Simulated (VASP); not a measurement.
A run of VASP 6.6.1 is set up as follows.

Contents of INCAR:

```
ALGO     = Normal         # electronic algorithm
EDIFF    = 1E-6           # SCF threshold, eV
ENCUT    = 500            # plane-wave cutoff, eV
GGA      = RP             # functional
GGA_COMPAT= F            
ISIF     = 2              # what is computed and relaxed
ISMEAR   = -1             # smearing method
LASPH    = T              # aspherical terms in the spheres
LCHARG   = T              # write CHGCAR
LELF     = T              # ELF
LREAL    = F              # projectors in reciprocal space
LVHAR    = T            
LWAVE    = F              # write WAVECAR
NBANDS   = 10             # bands
NELM     = 120            # most SCF steps
PREC     = Accurate       # precision mode
SIGMA    = 0.1            # smearing width, eV
```

KPOINTS

```
k-points
0
Gamma
  14 14 14
```

POSCAR

```
Ir
1.0
   -1.5626226582      1.5626226582      1.5626226582
    1.5626226582     -1.5626226582      1.5626226582
    1.5626226582      1.5626226582     -1.5626226582
Ir
1
Direct
    0.0000000000      0.0000000000      0.0000000000
```

Potentials or basis: VASP PAW PBE potentials, release 64 (Ir).

The run is started by

```console
$ cat potpaw_PBE.64/Ir/POTCAR > POTCAR
$ mpirun -np 1 vasp_std > vasp.out
```

(1) What does it give for the band gap on the k mesh?

(2) What does it give for the pressure?

Results:

(1) zero (an odd number of electrons rules out a gap without spin polarisation).

(2) 0.3 GPa.

Caveat: the PAW data sets were made with another functional, which shifts forces and pressure a little; spin-orbit coupling is left out, which moves the levels of the heavy elements.

Timing: the RPBE single point behind this took 15 s of wall time on one MPI rank of Intel Xeon 8481C. The host was shared, so the time is rough.
